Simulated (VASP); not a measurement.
Here is a VASP 6.6.1 calculation.

The input POSCAR:

```
HCN
1.0
   -2.3160580000      2.3160580000      2.1599010000
    2.3160580000     -2.3160580000      2.1599010000
    2.3160580000      2.3160580000     -2.1599010000
N C H
1 1 1
Direct
    0.2719290000      0.2719290000      0.0000000000
    0.0036740000      0.0036740000      0.0000000000
    0.7520970000      0.7520970000      0.0000000000
```

The input INCAR.step1:

```
SYSTEM = HCN
PREC     = Accurate       ! precision mode
ENCUT    = 1000           ! plane-wave cutoff, eV
EDIFF    = 1E-5           ! SCF threshold, eV
ISMEAR   = -1             ! smearing method
SIGMA    = 0.05           ! smearing width, eV
LREAL    = .False.        ! projectors in reciprocal space
LASPH    = .True.         ! aspherical terms in the spheres
NELM     = 120            ! most SCF steps
ALGO     = Normal         ! electronic algorithm
ISIF     = 2              ! what is computed and relaxed
LWAVE    = .True.         ! write WAVECAR
GGA      = PE             ! functional
NBANDS   = 12             ! bands
GGA_COMPAT= .False.
```

INCAR.step2

```
SYSTEM = HCN
PREC     = Accurate       ! precision mode
ENCUT    = 1000           ! plane-wave cutoff, eV
EDIFF    = 1E-6           ! SCF threshold, eV
ISMEAR   = -1             ! smearing method
SIGMA    = 0.05           ! smearing width, eV
LREAL    = .False.        ! projectors in reciprocal space
LASPH    = .True.         ! aspherical terms in the spheres
NELM     = 120            ! most SCF steps
ALGO     = Normal         ! electronic algorithm
ISIF     = 2              ! what is computed and relaxed
LWAVE    = .False.        ! write WAVECAR
LCHARG   = .True.         ! write CHGCAR
GGA      = PE             ! functional
LHFCALC  = .True.         ! exact exchange
AEXX     = 0.1            ! exact-exchange fraction
PRECFOCK = Normal       
LELF     = .True.         ! ELF
LVHAR    = .True.       
ISTART   = 1            
NBANDS   = 12             ! bands
GGA_COMPAT= .False.
```

File KPOINTS:

```
Automatic mesh
0
Gamma
  5 5 5
  0 0 0
```

Potentials or basis: VASP PAW PBE potentials, release 64 (N_h, C_h, H_h).

Run with:

```sh
$ cat potpaw_PBE.64/N_h/POTCAR potpaw_PBE.64/C_h/POTCAR potpaw_PBE.64/H_h/POTCAR > POTCAR
$ cp INCAR.step1 INCAR
$ mpirun -np 1 vasp_std > vasp.out
$ cp INCAR.step2 INCAR
$ mpirun -np 1 vasp_std > vasp.out
```

Question: What does it give for the band gap on the k mesh?

Answer: 7.82 eV (least direct gap 8.16 eV).

Question: Predict the pressure.

Answer: -1.0 GPa.

Forces on the atoms (eV/Å):
```
N    0.000  0.000 -0.835
C    0.000  0.000  0.860
H    0.000  0.000 -0.025
```

Caveat: this functional lacks dispersion, which holds the molecules together, so the pressure and a relaxed volume are unreliable; the PAW data sets were made with another functional, which shifts forces and pressure a little. A k mesh can miss the band edges.

Time and hardware: the VASP run behind this (3 atoms in its input) needed 13 min of wall time on one MPI rank of Intel Xeon Platinum 8259CL (Skylake/Cascade Lake). The host was shared with other jobs, which can slow a run.
